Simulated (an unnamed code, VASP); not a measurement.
**TiH4: VASP beside the unnamed code**

```
Ti H
1.0
     2.97000   -0.01160    0.00178
     0.03358    5.50488   -0.00497
     0.08498    0.07515    5.18942
Ti H
2 8
Direct
  0.01171 0.47122 0.99836
  0.51168 0.47080 0.49833
  0.09884 0.82628 0.96294
  0.59599 0.82578 0.45952
  0.86527 0.81736 0.04186
  0.36822 0.81708 0.54391
  0.51380 0.58290 0.82918
  0.01369 0.58269 0.32956
  0.01037 0.30287 0.66832
  0.51042 0.30303 0.16800
```

Change from the starting cell: the structure that the rattled cell fell into.

Alike in both runs: functional PBE; k mesh 6 × 4 × 4; occupations gaussian, width 0.1 eV; no spin polarisation.

The unnamed code relaxed the structure, and its values are those at the end. VASP's run is a single point on that final structure, the one shown.

|  | VASP | unnamed code |
| --- | --- | --- |
| version | VASP 6.6.1 | unnamed code |
| potentials or method | VASP PAW PBE potentials, release 64 (Ti_sv, H) | scalar-relativistic, plane waves, PAW |
| plane-wave cutoff (eV) | 520 | 420 |
| valence electrons in the cell | 32 | 32 |

The unnamed code gave:

| Item | Value |
| --- | --- |
| gap on the k mesh at the Fermi level (eV) | none |
| pressure (GPa) | 0.1 |
| rms of the force components (eV/Å) | 0.007 |

Task: Estimate VASP's values.

Result: gap on the k mesh at the Fermi level (eV): none; pressure (GPa): -0.1; rms of the force components (eV/Å): 0.005.

A gap of «none» marks a metal or a gap that the smearing closes. The functional is the same, so the differences come from potentials, cutoffs and numerics.

Time and hardware:

|  | VASP | unnamed code |
| --- | --- | --- |
| wall time | not given | 53 s |
| run on | 1 core | 1 thread |
| processor | Intel Xeon 8259CL | Arm Neoverse V2 |
| launch command | `mpirun -np 1 vasp_std > vasp.out` | `dft run input.yaml --threads 1 --pin off --max-ram 2048MiB --backend cpu --events-out ev --progress --plain --runs-dir out` |

Each time is that of a single run on a host shared with other jobs, which can slow it. The unnamed code's time covers its whole relaxation, of 6 steps. The unnamed code was a development build.
